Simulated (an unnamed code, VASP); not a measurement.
# One calculation of TiAgHg2, two programs

```
Ti Ag Hg
1.0
     4.09391    0.00000    0.00000
     0.00000    4.09391    0.00000
     0.00000    0.00000    4.00513
Ti Ag Hg
1 1 2
Direct
  0.50000 0.50000 0.00000
  0.00000 0.00000 0.00000
  0.00000 0.50000 0.50000
  0.50000 0.00000 0.50000
```

Change from the starting cell: volume scaled by 0.96.

Alike in both runs: task single point; functional PBEsol; k mesh 8 × 8 × 8; occupations fermi-dirac, width 0.03 eV; no spin polarisation.

|  | VASP | unnamed code |
| --- | --- | --- |
| version | VASP 6.6.1 | unnamed code |
| potentials or method | VASP PAW PBE potentials, release 64 (Ti_sv, Ag, Hg), cutoff 520 eV | all-electron LAPW, scalar-relativistic |

```tsv
	VASP	unnamed code	unnamed code less VASP
pressure (GPa)	14.9	14.2	-0.75
traceless stress, the component that is largest in VASP (GPa)	-1.44	-1.33	+0.107
```

VASP's potentials were made for PBE, not for PBEsol. The unnamed code ran all-electron here, and VASP with PAW potentials.

Spin-orbit coupling is off throughout.

How long it took:

|  | VASP | unnamed code |
| --- | --- | --- |
| wall time | not given | 171 s |
| run on | 1 core | 1 thread |
| processor | AMD EPYC 9R45 (Zen 5) | Arm Neoverse V2 |
| launch command | `mpirun -np 1 vasp_std > vasp.out` | `dft run input.yaml --threads 1 --pin off --max-ram 4096MiB --backend cpu --events-out ev --progress --plain --runs-dir out` |

Each time is that of a single run on a host shared with other jobs, which can slow it. A time includes anything else that the run computed. The unnamed code was a development build. These times show the scale of the cost.
